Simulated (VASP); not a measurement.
**Nb2S2N: density of states with PBE+D3(BJ)**

Nb2S2N, a slab with vacuum:

```
CELL_PARAMETERS angstrom
3.13075 0.00000 0.00000
-1.56537 2.71131 0.00000
0.00000 0.00000 36.11224
ATOMIC_POSITIONS crystal
Nb 0.33333 0.66667 0.50702
Nb 0.66667 0.33333 0.43449
N 0.00000 0.00000 0.47075
S 0.00000 0.00000 0.55289
S 0.00000 0.00000 0.38862
```

```json
{
 "Program": "VASP 6.6.1",
 "Task": "density of states",
 "Functional": "PBE",
 "Dispersion": "D3(BJ)",
 "Potentials or basis": "VASP PAW PBE potentials, release 64 (Nb_sv, N, S)",
 "Cutoff": "520 eV",
 "k mesh": "15 × 15 × 1",
 "Occupations": "gaussian, width 0.1 eV",
 "Spin": "no spin polarisation",
 "Dipole correction": "yes",
 "k mesh for the DOS": "23 × 23 × 1",
 "Occupations for the DOS": "tetrahedron",
 "Further INCAR settings": "ALGO = Normal; EDIFF = 1e-07; NBANDS = 30"
}
```

```yaml
Valence_electrons_inside_the_program's_atomic_spheres: Nb 10.64; N 3.71; S 3.73
Dispersion_energy_per_atom: -0.388 eV
```

Levels at points of the mesh, in eV from the Fermi level:
```csv
k point,band 18,band 19,band 20,band 21,band 22,band 23,band 24,band 25
"(0.00, 0.00, 0.00)",-2.07,-1.30,-1.30,-0.67,0.59,0.59,1.02,2.52
```

Wall time 11 min on 1 thread of AMD EPYC 7R13 Processor (Zen 3), with other jobs on the host, peak memory 0.65 GiB.
